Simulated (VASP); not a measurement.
# Lu (Pm-3m) in VASP: single point with PBE

Aim: the single point of Lu with PBE.

Program: VASP 6.6.1. These are calculated values, not measurements. Logs are shortened: lines on timing, memory, paths and dates and some standing lists are left out, and cuts for length are marked.

## 1. The cell of the first run

Symmetry: Pm-3m, No. 221, cubic system. Conventional cell: a = 4.077 Å, b = 4.077 Å, c = 4.077 Å, α = 90.00°, β = 90.00°, γ = 90.00°. Within 5.4 Å of Lu (site symmetry m-3m) lie 6 Lu at 4.08 Å.

This isn't the form of Lu at room conditions, which is hcp.

## 2. Single point, PBE

INCAR

```
PREC = Accurate
ENCUT = 600
EDIFF = 1E-6
ISMEAR = -1
SIGMA = 0.1
LREAL = False
LASPH = True
NELM = 120
ALGO = Normal
ISIF = 2
LWAVE = False
LCHARG = False
GGA = PE
NBANDS = 18
GGA_COMPAT = False
```

KPOINTS

```
Automatic mesh
0
Gamma
  6 6 6
```

POSCAR

```
Lu
1.0
    4.0773390000      0.0000000000      0.0000000000
    0.0000000000      4.0773390000      0.0000000000
    0.0000000000      0.0000000000      4.0773390000
Lu
1
Direct
    0.0000000000      0.0000000000      0.0000000000
```

Potentials or basis: VASP PAW PBE potentials, release 64 (Lu).

On the command line:

```bash
$ cat potpaw_PBE.64/Lu/POTCAR > POTCAR
$ mpirun -np 1 vasp_std > vasp.out
```

OUTCAR:

```text
PREC = Accurate
   ENCUT = 600
   EDIFF = 1E-6
   ISMEAR = -1
   LREAL = False
   LASPH = True
   NELM = 120
   ISIF = 2
   GGA = PE

 ion  position               nearest neighbor table
   1  0.000  0.000  0.000-

  LATTYP: Found a simple cubic cell.
 ALAT       =     4.0773390000

  Lattice vectors:

 A1 = (   4.0773390000,   0.0000000000,   0.0000000000)
 A2 = (   0.0000000000,   4.0773390000,   0.0000000000)
 A3 = (   0.0000000000,   0.0000000000,   4.0773390000)

Analysis of symmetry for initial positions (statically):
=====================================================================
 Subroutine PRICEL returns:
 Original cell was already a primitive cell.

 Routine SETGRP: Setting up the symmetry group for a
 simple cubic supercell.

 Subroutine GETGRP returns: Found 48 space group operations
 (whereof 48 operations were pure point group operations)
 out of a pool of 48 trial point group operations.

The static configuration has the point symmetry O_h .

Analysis of symmetry for dynamics (positions and initial velocities):
=====================================================================
 Subroutine PRICEL returns:
 Original cell was already a primitive cell.

 Routine SETGRP: Setting up the symmetry group for a
 simple cubic supercell.

 Subroutine GETGRP returns: Found 48 space group operations
 (whereof 48 operations were pure point group operations)
 out of a pool of 48 trial point group operations.

The dynamic configuration has the point symmetry O_h .

 Subroutine INISYM returns: Found 48 space group operations
 (whereof 48 operations are pure point group operations),
 and found     1 'primitive' translations

----------------------------------------------------------------------------------------

                                     Primitive cell

  volume of cell :      67.7845

  direct lattice vectors                    reciprocal lattice vectors
     4.077339000  0.000000000  0.000000000     0.245257998  0.000000000  0.000000000
     0.000000000  4.077339000  0.000000000     0.000000000  0.245257998  0.000000000
     0.000000000  0.000000000  4.077339000     0.000000000  0.000000000  0.245257998

  length of vectors
     4.077339000  4.077339000  4.077339000     0.245257998  0.245257998  0.245257998

  position of ions in fractional coordinates (direct lattice)
     0.000000000  0.000000000  0.000000000

  ion indices of the primitive-cell ions
   primitive index   ion index
                 1           1

----------------------------------------------------------------------------------------

 KPOINTS: Automatic mesh

Automatic generation of k-mesh.
 Grid dimensions read from file:
 generate k-points for:    6    6    6

 Generating k-lattice:

  Cartesian coordinates                     Fractional coordinates (reciprocal lattice)
     0.040876333  0.000000000  0.000000000     0.166666667  0.000000000  0.000000000
     0.000000000  0.040876333  0.000000000     0.000000000  0.166666667  0.000000000
     0.000000000  0.000000000  0.040876333     0.000000000  0.000000000  0.166666667

  Length of vectors
     0.040876333  0.040876333  0.040876333

  Shift w.r.t. Gamma in fractional coordinates (k-lattice)
     0.000000000  0.000000000  0.000000000

 Subroutine IBZKPT returns following result:
 ===========================================

 Found     20 irreducible k-points:

 Following reciprocal coordinates:
            Coordinates               Weight
  0.000000  0.000000  0.000000      1.000000
  0.166667  0.000000  0.000000      6.000000
  0.333333  0.000000  0.000000      6.000000
  0.500000  0.000000  0.000000      3.000000
  0.166667  0.166667  0.000000     12.000000
  0.333333  0.166667  0.000000     24.000000
[... 12 lines left out ...]
  0.500000  0.500000  0.333333      6.000000
  0.500000  0.500000  0.500000      1.000000
   k-points           NKPTS =     20   k-points in BZ     NKDIM =     20   number of bands    NBANDS=     18
   number of dos      NEDOS =    301   number of ions     NIONS =      1
   total plane-waves  NPLWV =  46656
   dimension x,y,z NGX =    36 NGY =   36 NGZ =   36
   dimension x,y,z NGXF=    72 NGYF=   72 NGZF=   72
   ions per type =               1
   NGX,Y,Z   is equivalent  to a cutoff of  14.68, 14.68, 14.68 a.u.
   NGXF,Y,Z  is equivalent  to a cutoff of  29.36, 29.36, 29.36 a.u.
 SYSTEM =  unknown system
   PREC   = accura    normal or accurate (medium, high low for compatibility)
   ISTART =      0    job   : 0-new  1-cont  2-samecut
   ICHARG =      2    charge: 1-file 2-atom 10-const
   ISPIN  =      1    spin polarized calculation?
   LNONCOLLINEAR =      F non collinear calculations
   LSORBIT =      F    spin-orbit coupling
   LASPH  =      T    aspherical Exc in radial PAW
   ENCUT  =  600.0 eV  44.10 Ry    6.64 a.u.   8.14  8.14  8.14*2*pi/ulx,y,z
   NELM   =    120;   NELMIN=  2; NELMDL= -5     # of ELM steps
   EDIFF  = 0.1E-05   stopping-criterion for ELM
   LREAL  =      F    real-space projection
   EDIFFG = 0.1E-04   stopping-criterion for IOM
   NSW    =      0    number of steps for IOM
   IBRION =     -1    ionic relax: 0-MD 1-quasi-New 2-CG
   NFREE  =      0    steps in history (QN), initial steepest desc. (CG)
   ISIF   =      2    stress and relaxation
   ISYM   =      2    0-nonsym 1-usesym 2-fastsym
   POTIM  = 0.5000    time-step for ionic-motion
   TEBEG  =    0.0;   TEEND  =   0.0 temperature during run
   PSTRESS=    0.0 pullay stress
   NELECT =      25.0000    total number of electrons
   NUPDOWN=      -1.0000    fix difference up-down
   EMIN   =  10.00;   EMAX   =-10.00  energy-range for DOS
   EFERMI =   0.00;   METHOD = LEGACY
   ISMEAR =    -1;   SIGMA  =   0.10  broadening in eV -4-tet -1-fermi 0-gaus
   EFERMI_NEDOS =   21; number of points for ismear=-14 and -15
   IALGO  =     38    algorithm
   IMIX   =      4    mixing-type and parameters
     AMIX     =   0.40;   BMIX     =  1.00
     AMIX_MAG =   1.60;   BMIX_MAG =  1.00
  volume/ion in A,a.u.               =      67.78       457.43
  Fermi-wavevector in a.u.,A,eV,Ry     =   1.174027  2.218589 18.753440  1.378339
  Thomas-Fermi vector in A             =   2.310430
   LORBIT       =      0    0 simple, 1 ext, 2 COOP (PROOUT), +10 PAW based schemes
   GGA     = PE    functional components
   LHFCALC =     F    Hartree Fock is set to
   AEXX    =    0.0000 exact exchange contribution
   IVDW    =     0    specifies the selected vdW correction
   LEPSILON=     F    determine dielectric tensor
   LRPA    =     F    only Hartree local field effects (RPA)
 non-spin polarized calculation
  energy-cutoff  :      600.00
  volume of cell :       67.78
 maximum number of plane-waves:      2301
 NGX is ok and might be reduce to    36
   NGX = 17   NGY = 17   NGZ = 17

 number of electron      24.9999999 magnetization

 Free energy of the ion-electron system (eV)
  ---------------------------------------------------
  ext. energy  EPLUGINS =         0.00000000
  ---------------------------------------------------
  free energy    TOTEN  =        -2.58528468 eV

  energy without entropy =       -2.48320650  energy(sigma->0) =       -2.53424559

 E-fermi :  -0.3613     XC(G=0):  -7.2728

 val. band max:       -0.3956246146   @ k =   0.3333   0.3333   0.0000
 cond. band min:      -0.3428828079   @ k =   0.0000   0.0000   0.0000
 fundamental gap:      0.0527418067
 Fermi energy:        -0.3612951770

 k-point     1 :       0.0000    0.0000    0.0000
  band No.  band energies     occupation
      1     -58.6972      2.00000
      2     -29.2358      2.00000
      3     -29.2358      2.00000
      4     -29.2358      2.00000
      5      -7.2502      2.00000
      6      -7.2502      2.00000
[... 10 lines left out ...]
     17       2.3230      0.00000
     18       5.5957      0.00000

 k-point     2 :       0.1667    0.0000    0.0000
  band No.  band energies     occupation
      1     -58.6971      2.00000
      2     -29.2452      2.00000
      3     -29.2352      2.00000
      4     -29.2352      2.00000
      5      -7.2510      2.00000
      6      -7.2493      2.00000
[... 10 lines left out ...]
     17       2.3462      0.00000
     18       4.1878      0.00000

 k-point     3 :       0.3333    0.0000    0.0000
  band No.  band energies     occupation
      1     -58.6967      2.00000
      2     -29.2638      2.00000
      3     -29.2338      2.00000
      4     -29.2338      2.00000
      5      -7.2541      2.00000
      6      -7.2525      2.00000
[... 10 lines left out ...]
     17       2.3932      0.00000
     18       3.0038      0.00000

 k-point     4 :       0.5000    0.0000    0.0000
  band No.  band energies     occupation
      1     -58.6965      2.00000
      2     -29.2731      2.00000
      3     -29.2331      2.00000
      4     -29.2331      2.00000
      5      -7.2568      2.00000
      6      -7.2533      2.00000
[... 10 lines left out ...]
     17       2.4172      0.00000
     18       2.8436      0.00000

 k-point     5 :       0.1667    0.1667    0.0000
  band No.  band energies     occupation
      1     -58.6969      2.00000
      2     -29.2446      2.00000
      3     -29.2443      2.00000
      4     -29.2345      2.00000
      5      -7.2503      2.00000
      6      -7.2500      2.00000
[... 10 lines left out ...]
     17       2.1086      0.00000
     18       4.5010      0.00000

 k-point     6 :       0.3333    0.1667    0.0000
  band No.  band energies     occupation
      1     -58.6965      2.00000
      2     -29.2630      2.00000
      3     -29.2430      2.00000
      4     -29.2331      2.00000
      5      -7.2536      2.00000
      6      -7.2510      2.00000
[... 10 lines left out ...]
     17       2.1235      0.00000
     18       3.2954      0.00000

 k-point     7 :       0.5000    0.1667    0.0000
  band No.  band energies     occupation
      1     -58.6964      2.00000
      2     -29.2722      2.00000
      3     -29.2423      2.00000
      4     -29.2324      2.00000
      5      -7.2563      2.00000
      6      -7.2519      2.00000
[... 10 lines left out ...]
     17       2.1545      0.00000
     18       2.8649      0.00000

 k-point     8 :       0.3333    0.3333    0.0000
  band No.  band energies     occupation
      1     -58.6962      2.00000
      2     -29.2615      2.00000
      3     -29.2613      2.00000
      4     -29.2317      2.00000
      5      -7.2534      2.00000
      6      -7.2532      2.00000
[... 10 lines left out ...]
     17       1.7191      0.00000
     18       3.6920      0.00000
[... 145 lines left out ...]
     17       1.8681      0.00000
     18       2.9279      0.00000

 k-point    16 :       0.5000    0.5000    0.1667
  band No.  band energies     occupation
      1     -58.6957      2.00000
      2     -29.2690      2.00000
      3     -29.2690      2.00000
      4     -29.2394      2.00000
      5      -7.2542      2.00000
      6      -7.2542      2.00000
[... 10 lines left out ...]
     17       1.9608      0.00000
     18       2.8969      0.00000

 k-point    17 :       0.3333    0.3333    0.3333
  band No.  band energies     occupation
      1     -58.6957      2.00000
      2     -29.2593      2.00000
      3     -29.2590      2.00000
      4     -29.2590      2.00000
      5      -7.2502      2.00000
      6      -7.2496      2.00000
[... 10 lines left out ...]
     17       1.2736      0.00000
     18       4.6689      0.00000

 k-point    18 :       0.5000    0.3333    0.3333
  band No.  band energies     occupation
      1     -58.6955      2.00000
      2     -29.2682      2.00000
      3     -29.2584      2.00000
      4     -29.2582      2.00000
      5      -7.2527      2.00000
      6      -7.2494      2.00000
[... 10 lines left out ...]
     17       2.2938      0.00000
     18       2.9684      0.00000

 k-point    19 :       0.5000    0.5000    0.3333
  band No.  band energies     occupation
      1     -58.6953      2.00000
      2     -29.2674      2.00000
      3     -29.2674      2.00000
      4     -29.2575      2.00000
      5      -7.2522      2.00000
      6      -7.2522      2.00000
[... 10 lines left out ...]
     17       2.4669      0.00000
     18       2.9955      0.00000

 k-point    20 :       0.5000    0.5000    0.5000
  band No.  band energies     occupation
      1     -58.6951      2.00000
      2     -29.2666      2.00000
      3     -29.2666      2.00000
      4     -29.2666      2.00000
      5      -7.2515      2.00000
      6      -7.2515      2.00000
[... 10 lines left out ...]
     17       2.6791      0.00000
     18       2.9210      0.00000

------------------------ aborting loop because EDIFF is reached ----------------------------------------

  FORCE on cell =-STRESS in cart. coord.  units (eV):
  Direction    XX          YY          ZZ          XY          YZ          ZX
  --------------------------------------------------------------------------------------
  -------------------------------------------------------------------------------------
  Total       -2.4102768     -2.4102768     -2.4102768      0.0000000     -0.0000000      0.0000000
  in kB      -56.9701082    -56.9701082    -56.9701082      0.0000000     -0.0000000      0.0000000
  external PRESSURE =     -56.9701082 kB  Pullay stress =       0.0000000 kB

 VOLUME and BASIS-vectors are now :
 -----------------------------------------------------------------------------
  energy-cutoff  :      600.00
  volume of cell :       67.78
      direct lattice vectors                 reciprocal lattice vectors
     4.077339000  0.000000000  0.000000000     0.245257998  0.000000000  0.000000000
     0.000000000  4.077339000  0.000000000     0.000000000  0.245257998  0.000000000
     0.000000000  0.000000000  4.077339000     0.000000000  0.000000000  0.245257998

 POSITION                                       TOTAL-FORCE (eV/Angst)
 -----------------------------------------------------------------------------------
      0.00000      0.00000      0.00000         0.000000      0.000000      0.000000
 -----------------------------------------------------------------------------------
    total drift:                                0.000000     -0.000000     -0.000000

  FREE ENERGIE OF THE ION-ELECTRON SYSTEM (eV)
  ---------------------------------------------------
  free  energy   TOTEN  =        -2.5852846804 eV

  energy  without entropy=       -2.4832065035  energy(sigma->0) =       -2.53424559
```

Run time: 26 s. Hardware: 1 thread of Intel Xeon Platinum 8259CL at 2.50GHz (Skylake/Cascade Lake), shared host; peak memory 0.22 GiB.

Results:

```yaml
Free_energy: -2.5853 eV
Pressure: -5.7 GPa
Band_gap_on_the_k_mesh: zero (an odd number of electrons rules out a gap without spin polarisation)
```

Levels at points of the mesh, in eV from the Fermi level:
```
           k point  band 9  band 10  band 11  band 12  band 13  band 14  band 15  band 16
(0.00, 0.00, 0.00)   -6.88    -6.88    -6.88    -4.06     0.02     0.02     2.68     2.68
(0.50, 0.00, 0.00)   -6.88    -6.88    -6.88    -2.46    -0.51     0.33     1.70     1.70
(0.50, 0.50, 0.00)   -6.89    -6.88    -6.88    -0.84    -0.37     1.24     1.24     1.90
(0.50, 0.50, 0.50)   -6.88    -6.88    -6.88     0.21     0.21     0.21     3.04     3.04
```

Caveat: the cell stands under tension; spin-orbit coupling is left out, which moves the levels of the heavy elements.

The gap in the log of VASP goes by the Fermi energy; the results here count the filled bands.